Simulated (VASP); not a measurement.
A run of VASP 6.6.1:

File POSCAR:

```
TeWO
1.0
    3.1729583639      0.0000000000      0.0000000000
   -1.5864791819      2.7478625483      0.0000000000
    0.0000000000      0.0000000000     30.6454919224
W O Te
1 1 1
Direct
    0.3333333333      0.6666666667      0.3033886538
    0.6666666667      0.3333333333      0.3381098199
    0.6666666667      0.3333333333      0.2395446523
```

INCAR.step1

```
PREC = Accurate ; ENCUT = 520
ISMEAR = 0 ; SIGMA = 0.01
LREAL = False ; LASPH = True
NELM = 100 ; LDIPOL = True
IDIPOL = 3 ; DIPOL = 0.5 0.5 0.294
NBANDS = 20 ; GGA = PE
ALGO = Normal ; EDIFF = 1E-4
LWAVE = True ; LCHARG = False
```

The input INCAR.step2:

```
PREC = Accurate ; ENCUT = 520
EDIFF = 1E-7 ; ISMEAR = 0
SIGMA = 0.01 ; LREAL = False
LASPH = True ; NELM = 100
ALGO = Normal ; ISIF = 2
LWAVE = False ; LCHARG = False
LDIPOL = True ; IDIPOL = 3
DIPOL = 0.5 0.5 0.294 ; METAGGA = R2SCAN
LMIXTAU = True ; NBANDS = 20
ISTART = 1
```

The input KPOINTS:

```
regular mesh
0
Gamma
  12 12 1
```

Potentials or basis: VASP PAW PBE potentials, release 64 (W_sv, O, Te).

Launch:

```console
$ cat potpaw_PBE.64/W_sv/POTCAR potpaw_PBE.64/O/POTCAR potpaw_PBE.64/Te/POTCAR > POTCAR
$ cp INCAR.step1 INCAR
$ mpirun -np 1 vasp_std > vasp.out
$ cp INCAR.step2 INCAR
$ mpirun -np 1 vasp_std > vasp.out
```

Hardware: 1 thread of Intel(R) Xeon(R) 6975P-C (Granite Rapids), on a shared host.

Estimate the wall time of this run.

Wall time 4.8 min on 1 thread of Intel(R) Xeon(R) 6975P-C (Granite Rapids), with other jobs on the host, peak memory 0.45 GiB. Counts: k points 19.
